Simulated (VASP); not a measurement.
Here is a VASP 6.6.1 calculation.

File INCAR:

```
SYSTEM = Sb
PREC = Accurate ; ENCUT = 400
EDIFF = 1E-8 ; ISMEAR = -1
SIGMA = 0.025 ; LREAL = .FALSE.
LASPH = .TRUE. ; NELM = 120
ALGO = Normal ; ISIF = 2
LWAVE = .FALSE. ; LCHARG = .FALSE.
GGA = RE ; LEFG = .TRUE.
ISYM = 0 ; NBANDS = 22
GGA_COMPAT = .FALSE.
```

Contents of KPOINTS:

```
Automatic mesh
0
G
  9 9 9
  0 0 0
```

POSCAR

```
Sb
1.0
    2.1506003320      1.2416496806      3.7440000000
   -2.1506003320      1.2416496806      3.7440000000
    0.0000000000     -2.4832993611      3.7440000000
Sb
2
Direct
    0.2336400000      0.2336400000      0.2336400000
    0.7663600000      0.7663600000      0.7663600000
```

Potentials or basis: VASP PAW PBE potentials, release 64 (Sb_d_GW).

Launch:

```console
$ cat potpaw_PBE.64/Sb_d_GW/POTCAR > POTCAR
$ mpirun -np 1 vasp_std > vasp.out
```

Q: What does it give for the largest force?

A: 0.219 eV/Å.

Q: Estimate the pressure.

A: 3.8 GPa.

Stress tensor (GPa, compression positive):
```
3.96 0.00 0.00
0.00 3.96 0.00
0.00 0.00 3.47
```

Caveat: the cell stands under pressure; without QUAD_EFG the Cq values of the log hold for a quadrupole moment of 1 mb, not for the nuclei; the PAW data sets were made with another functional, which shifts forces and pressure a little.

Timing: the VASP run behind this (2 atoms in its input) took 3.2 min of wall time on one MPI rank of Intel Xeon 6975P-C (Granite Rapids). The host was shared, so the time is rough.
